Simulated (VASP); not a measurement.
Here is a VASP 6.6.1 calculation.

POSCAR

```
Sn
1.0
    2.8377960000     -2.8377960000      0.0000000000
    0.0000000000      2.8377960000     -2.8377960000
    7.9231470000      7.9231470000      7.9231470000
Sn
6
Direct
    0.0000000000      0.0000000000      0.0200420000
    0.0000000000      0.0000000000      0.2299580000
    0.3333330000      0.6666670000      0.3533750000
    0.3333330000      0.6666670000      0.5632910000
    0.6666670000      0.3333330000      0.6867090000
    0.6666670000      0.3333330000      0.8966250000
```

File INCAR.step1:

```
PREC = Accurate ; ENCUT = 440
ISMEAR = -1 ; SIGMA = 0.05
LREAL = False ; LASPH = True
NELM = 120 ; NBANDS = 51
GGA = PE ; ALGO = Normal
EDIFF = 1E-5 ; LWAVE = True
LCHARG = False ; GGA_COMPAT = False
```

File INCAR.step2:

```
PREC = Accurate ; ENCUT = 440
EDIFF = 1E-6 ; ISMEAR = -1
SIGMA = 0.05 ; LREAL = False
LASPH = True ; NELM = 120
ALGO = Normal ; ISIF = 2
LWAVE = False ; LCHARG = True
METAGGA = R2SCAN ; LMIXTAU = True
LELF = True ; LVHAR = True
NBANDS = 51 ; ISTART = 1
GGA_COMPAT = False
```

The input KPOINTS:

```
Automatic mesh
0
Gamma
  4 4 2
```

Potentials or basis: VASP PAW PBE potentials, release 64 (Sn_d).

The run is started by

```console
$ cat potpaw_PBE.64/Sn_d/POTCAR > POTCAR
$ cp INCAR.step1 INCAR
$ mpirun -np 1 vasp_std > vasp.out
$ cp INCAR.step2 INCAR
$ mpirun -np 1 vasp_std > vasp.out
```

(1) Estimate the band gap on the k mesh.

(2) What does it give for the largest force?

(3) What does it give for the pressure?

## Answers

(1) zero (band 42 reaches 8.33 eV, above the bottom of band 43 at 5.87 eV).

(2) 0.423 eV/Å.

(3) 3.0 GPa.

Caveat: the k points lie up to 0.45 Å⁻¹ apart; the PAW data sets were made with another functional, which shifts forces and pressure a little; spin-orbit coupling is left out, which moves the levels of the heavy elements.

Timing: the r2SCAN single point behind this (6 atoms in its input) took 4.6 min of wall time on one MPI rank of Intel Xeon Platinum 8259CL (Skylake/Cascade Lake). The host was shared with other jobs, which can slow a run.
